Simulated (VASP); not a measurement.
## Ti2S: single point with PBE

Crystal: Ti2S.

```
Ti S
1.0
     1.58573    0.91552    5.53520
    -1.58573    0.91552    5.53520
     0.00000   -1.83104    5.53520
Ti S
2 1
Direct
  0.76599 0.76599 0.76599
  0.56672 0.56672 0.56672
  0.00059 0.00059 0.00059
```

* Program: VASP 6.6.1
* Task: single point
* Functional: PBE
* Potentials or basis: VASP PAW PBE potentials, release 64 (Ti_sv, S)
* Cutoff: 520 eV
* k mesh: 6 × 6 × 6
* Occupations: gaussian, width 0.1 eV
* Spin: no spin polarisation
* Dipole correction: no
* Further INCAR settings: ALGO = Normal; EDIFF = 1e-06; NBANDS = 22

```json
{
 "Pressure": "0.0 GPa",
 "Largest force": "0.019 eV/Å",
 "Band gap on the k mesh": "zero (band 15 reaches 9.19 eV, above the bottom of band 16 at 8.91 eV)"
}
```

Forces on the atoms (eV/Å):
```
Ti   0.000  0.000  0.015
Ti   0.000  0.000 -0.019
S    0.000  0.000  0.004
```

Levels at points of the mesh, in eV from the Fermi level:
| k point | band 11 | band 12 | band 13 | band 14 | band 15 | band 16 | band 17 | band 18 | band 19 | band 20 |
| --- | --- | --- | --- | --- | --- | --- | --- | --- | --- | --- |
| (0.00, 0.00, 0.00) | -3.54 | -2.40 | -2.40 | 0.12 | 0.14 | 0.14 | 0.24 | 0.94 | 0.94 | 1.46 |
| (0.50, 0.00, 0.00) | -5.28 | -3.42 | -1.53 | -1.10 | -0.80 | 0.07 | 0.42 | 2.35 | 2.42 | 2.59 |
| (0.50, 0.50, 0.00) | -5.28 | -3.54 | -1.84 | -1.49 | -1.04 | 0.83 | 1.74 | 1.92 | 2.47 | 2.66 |
| (0.50, 0.50, 0.50) | -2.49 | -2.49 | -2.23 | -0.90 | 0.17 | 0.17 | 0.90 | 0.90 | 1.47 | 2.00 |

Run time: 2.3 min on 1 thread of Intel(R) Xeon(R) 6975P-C (Granite Rapids) (shared host), peak memory 0.29 GiB.

Caveat: the k points lie up to 0.39 Å⁻¹ apart.
